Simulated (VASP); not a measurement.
# Cu8O7 (a cell with a defect) in VASP: single point with LDA

Aim: the single point of Cu8O7 (a cell with a defect) with LDA.

Everything below comes from runs of VASP 6.6.1. Logs are shortened: lines on timing, memory, paths and dates and some standing lists are left out, and cuts for length are marked.

### Step 1. The cell of the first run

The cell holds a defect, 15 atoms: a = 5.801 Å, b = 5.801 Å, c = 5.129 Å, α = 97.69°, β = 97.69°, γ = 72.31°.

### Step 2. Single point, LDA

The input, INCAR:

```
PREC     = Accurate       # precision mode
ENCUT    = 520            # plane-wave cutoff, eV
EDIFF    = 1E-6           # SCF threshold, eV
ISMEAR   = -1             # smearing method
SIGMA    = 0.05           # smearing width, eV
LREAL    = Auto         
LASPH    = True           # aspherical terms in the spheres
NELM     = 80             # most SCF steps
ALGO     = Normal         # electronic algorithm
ISIF     = 2              # what is computed and relaxed
LWAVE    = False          # write WAVECAR
LCHARG   = False          # write CHGCAR
NBANDS   = 78             # bands
```

The input, KPOINTS:

```
Automatic mesh
0
Gamma
  3 3 3
```

The input, POSCAR:

```
Cu8O7
1.0
    4.6837000000     -3.4226000000      0.0000000000
    4.6837000000      3.4226000000      0.0000000000
   -0.8500270000      0.0000000000      5.0578690000
Cu O
8 7
Direct
   -0.0274476957      0.2622358782      0.0233244475
    0.2286861094     -0.0041339689      0.4906760139
    0.0197218485      0.7529059775      0.0125007192
    0.2855000037      0.4858146767      0.5009200515
    0.4769604455      0.2308399523      0.0148568498
    0.7214591966      0.0138117940      0.5385390567
    0.5197428305      0.7430470436      0.0067055908
    0.8586595416      0.4995869068      0.4953382541
    0.2629079254      0.2249671786      0.2406248560
    0.1223666721      0.2884658365      0.6987757097
    0.3036039145      0.7195613738      0.2500547167
    0.2456963538      0.7625662772      0.7527039550
    0.6886565335      0.2667427837     -0.1881472217
    0.7807337619      0.7557977483      0.2672263754
    0.7409250636      0.7597452588      0.7777536350
```

Potentials or basis: VASP PAW LDA potentials, release 64 (Cu, O).

Started as:

```sh
$ cat potpaw_LDA.64/Cu/POTCAR potpaw_LDA.64/O/POTCAR > POTCAR
$ mpirun -np 1 vasp_std > vasp.out
```

OUTCAR:

```text
PREC = Accurate
   ENCUT = 520
   EDIFF = 1E-6
   ISMEAR = -1
   LREAL = Auto
   LASPH = True
   NELM = 80
   ISIF = 2

 ion  position               nearest neighbor table
   1  0.973  0.262  0.023-  13 1.84   9 1.86  10 2.02   8 2.68
   2  0.229  0.996  0.491-  10 1.86  11 1.86  12 2.00   9 2.03
   3  0.020  0.753  0.013-  15 1.88  11 1.89  12 2.01  14 2.02
   4  0.286  0.486  0.501-  12 1.90   9 1.90  11 2.02  10 2.11   8 2.45
   5  0.477  0.231  0.015-  13 1.79   9 1.82   7 2.76
   6  0.721  0.014  0.539-  13 1.87  14 1.88  15 2.01
   7  0.520  0.743  0.007-  15 1.88  14 1.89  12 1.90  11 1.93   5 2.76
   8  0.859  0.500  0.495-  14 1.92  10 1.92  15 1.97   4 2.45   1 2.68
   9  0.263  0.225  0.241-   5 1.82   1 1.86   4 1.90   2 2.03
  10  0.122  0.288  0.699-   2 1.86   8 1.92   1 2.02   4 2.11
  11  0.304  0.720  0.250-   2 1.86   3 1.89   7 1.93   4 2.02
  12  0.246  0.763  0.753-   4 1.90   7 1.90   2 2.00   3 2.01
  13  0.689  0.267  0.812-   5 1.79   1 1.84   6 1.87
  14  0.781  0.756  0.267-   6 1.88   7 1.89   8 1.92   3 2.02
  15  0.741  0.760  0.778-   3 1.88   7 1.88   8 1.97   6 2.01

  LATTYP: Found a base centered monoclinic cell.
 ALAT       =     9.3674000000
 B/A-ratio  =     0.7307470589
 C/A-ratio  =     0.5475158037
 COS(beta)  =    -0.1657360545

  Lattice vectors:

 A1 = (   4.6837000000,  -3.4226000000,   0.0000000000)
 A2 = (   4.6837000000,   3.4226000000,   0.0000000000)
 A3 = (  -0.8500270000,   0.0000000000,   5.0578690000)

Analysis of symmetry for initial positions (statically):
=====================================================================
 Subroutine PRICEL returns:
 Original cell was already a primitive cell.

 Routine SETGRP: Setting up the symmetry group for a
 base centered monoclinic supercell.

 Subroutine GETGRP returns: Found  1 space group operations
 (whereof  1 operations were pure point group operations)
 out of a pool of  4 trial point group operations.

The static configuration has the point symmetry C_1 .

Analysis of symmetry for dynamics (positions and initial velocities):
=====================================================================
 Subroutine PRICEL returns:
 Original cell was already a primitive cell.

 Routine SETGRP: Setting up the symmetry group for a
 base centered monoclinic supercell.

[... 132 lines left out ...]
   EMIN   =  10.00;   EMAX   =-10.00  energy-range for DOS
   EFERMI =   0.00;   METHOD = LEGACY
   ISMEAR =    -1;   SIGMA  =   0.05  broadening in eV -4-tet -1-fermi 0-gaus
   EFERMI_NEDOS =   21; number of points for ismear=-14 and -15
   IALGO  =     38    algorithm
   IMIX   =      4    mixing-type and parameters
     AMIX     =   0.40;   BMIX     =  1.00
     AMIX_MAG =   1.60;   BMIX_MAG =  1.00
  volume/ion in A,a.u.               =      10.81        72.95
  Fermi-wavevector in a.u.,A,eV,Ry     =   1.520810  2.873915 31.468421  2.312864
  Thomas-Fermi vector in A             =   2.629610
   LORBIT       =      0    0 simple, 1 ext, 2 COOP (PROOUT), +10 PAW based schemes
   GGA     = CA    functional components
   LHFCALC =     F    Hartree Fock is set to
   AEXX    =    0.0000 exact exchange contribution
   IVDW    =     0    specifies the selected vdW correction
   LEPSILON=     F    determine dielectric tensor
   LRPA    =     F    only Hartree local field effects (RPA)
 non-spin polarized calculation
  energy-cutoff  :      520.00
  volume of cell :      162.16
 maximum number of plane-waves:      4387
 NGX is ok and might be reduce to    48

 number of electron     129.9999997 magnetization

 Free energy of the ion-electron system (eV)
  ---------------------------------------------------
  ext. energy  EPLUGINS =         0.00000000
  ---------------------------------------------------
  free energy    TOTEN  =       -84.33767556 eV

  energy without entropy =      -84.26729282  energy(sigma->0) =      -84.30248419

 E-fermi :   4.9388     XC(G=0): -12.1133

 val. band max:        4.9303955774   @ k =  -0.3333  -0.3333   0.3333
 cond. band min:       4.9473555657   @ k =   0.0000   0.0000   0.3333
 fundamental gap:      0.0169599883
 Fermi energy:         4.9388267203

 k-point     1 :       0.0000    0.0000    0.0000
  band No.  band energies     occupation
      1     -14.6668      2.00000
      2     -14.0160      2.00000
      3     -13.7251      2.00000
      4     -13.3516      2.00000
      5     -13.1678      2.00000
      6     -13.1113      2.00000
[... 1109 lines left out ...]
     76      11.0879      0.00000
     77      12.0945      0.00000
 [bands above 77 left out]

------------------------ aborting loop because EDIFF is reached ----------------------------------------

  FORCE on cell =-STRESS in cart. coord.  units (eV):
  Direction    XX          YY          ZZ          XY          YZ          ZX
  --------------------------------------------------------------------------------------
  -------------------------------------------------------------------------------------
  Total       -5.5617171     -2.4493104     -6.2914052     -0.0413920      0.6180603      0.5826057
  in kB      -54.9511377    -24.1997908    -62.1606361     -0.4089628      6.1065880      5.7562884
  external PRESSURE =     -47.1038549 kB  Pullay stress =       0.0000000 kB

 VOLUME and BASIS-vectors are now :
 -----------------------------------------------------------------------------
  energy-cutoff  :      520.00
  volume of cell :      162.16
      direct lattice vectors                 reciprocal lattice vectors
     4.683700000 -3.422600000  0.000000000     0.106753208 -0.146087770  0.017940977
     4.683700000  3.422600000  0.000000000     0.106753208  0.146087770  0.017940977
    -0.850027000  0.000000000  5.057869000     0.000000000  0.000000000  0.197711724

 POSITION                                       TOTAL-FORCE (eV/Angst)
 -----------------------------------------------------------------------------------
      5.76355     -2.43113      0.11797        -0.000878      0.019815     -0.110494
      5.31835      2.62575      2.48177         0.049966      0.007388      0.039900
      3.60813      2.50940      0.06323        -0.017727      0.007369     -0.006604
      3.18681      0.68560      2.53359        -0.034994      0.020868      0.064874
      3.30250     -0.84237      0.07514        -0.036438     -0.081950      0.258817
      2.98602     -2.42199      2.72386         0.116541     -0.063919      0.027459
      5.90883      0.76428      0.03392        -0.045457      0.039034      0.016107
      5.94057     -1.22896      2.50536        -0.079904      0.029740     -0.018601
      2.08052     -0.12986      1.21705        -0.128859      0.029313      0.069608
      1.33024      0.56849      3.53432         0.108716      0.009681      0.035202
      4.57965      1.42366      1.26474        -0.023582     -0.086189      0.012155
      4.08258      1.76904      3.80708         0.006820      0.118009      0.012843
      3.78471     -1.44404      4.10624         0.095325     -0.062155     -0.333568
      6.96950     -0.08535      1.35160         0.002993     -0.021156     -0.018498
      6.36758      0.06441      3.93378        -0.012524      0.034151     -0.049198
 -----------------------------------------------------------------------------------
    total drift:                                0.007293      0.001202      0.009657

  FREE ENERGIE OF THE ION-ELECTRON SYSTEM (eV)
  ---------------------------------------------------
  free  energy   TOTEN  =       -84.3376755571 eV

  energy  without entropy=      -84.2672928249  energy(sigma->0) =      -84.30248419
```

OSZICAR:

```text
N       E                     dE             d eps       ncg     rms          rms(c)
DAV:   1     0.176064715558E+04    0.17606E+04   -0.55664E+04  2184   0.269E+03
[... 16 lines left out ...]
DAV:  18    -0.843377282878E+02    0.38403E-03   -0.20349E-03  3168   0.946E-01    0.634E-02
DAV:  19    -0.843377153256E+02    0.12962E-04   -0.51311E-04  3384   0.361E-01    0.675E-02
DAV:  20    -0.843376897051E+02    0.25620E-04   -0.30236E-04  2944   0.415E-01    0.415E-02
DAV:  21    -0.843376767409E+02    0.12964E-04   -0.78898E-05  3744   0.159E-01    0.157E-02
DAV:  22    -0.843376776459E+02   -0.90493E-06   -0.32058E-05  3064   0.653E-02    0.127E-02
DAV:  23    -0.843376755585E+02    0.20874E-05   -0.64382E-06  2146   0.533E-02    0.368E-03
DAV:  24    -0.843376755571E+02    0.13988E-08   -0.34244E-06  1766   0.184E-02
   1 F= -.84337676E+02 E0= -.84302484E+02  d E =-.703827E-01
```

It took 17 min on 1 thread of AMD EPYC 7R43 (Zen 3), shared host; peak memory 0.26 GiB.

Results:

| Property | Result |
| --- | --- |
| Free energy | -84.3377 eV |
| Pressure | -4.7 GPa |
| Largest force | 0.352 eV/Å |
| Band gap on the k mesh | zero (bands 65 and 66 overlap by 0.17 eV) |

Forces in eV/Å, atoms in the order of the input:
```
Cu  -0.001  0.020 -0.110
Cu   0.050  0.007  0.040
Cu  -0.018  0.007 -0.007
Cu  -0.035  0.021  0.065
Cu  -0.036 -0.082  0.259
Cu   0.117 -0.064  0.027
Cu  -0.045  0.039  0.016
Cu  -0.080  0.030 -0.019
O   -0.129  0.029  0.070
O    0.109  0.010  0.035
O   -0.024 -0.086  0.012
O    0.007  0.118  0.013
O    0.095 -0.062 -0.334
O    0.003 -0.021 -0.018
O   -0.013  0.034 -0.049
```

Stress tensor (GPa, compression positive):
```
-5.50 -0.04  0.58
-0.04 -2.42  0.61
 0.58  0.61 -6.22
```

Caveat: the k points lie up to 0.41 Å⁻¹ apart; semilocal functionals often make such compounds metallic where correlation or magnetic order opens a gap, which also shifts bond lengths.
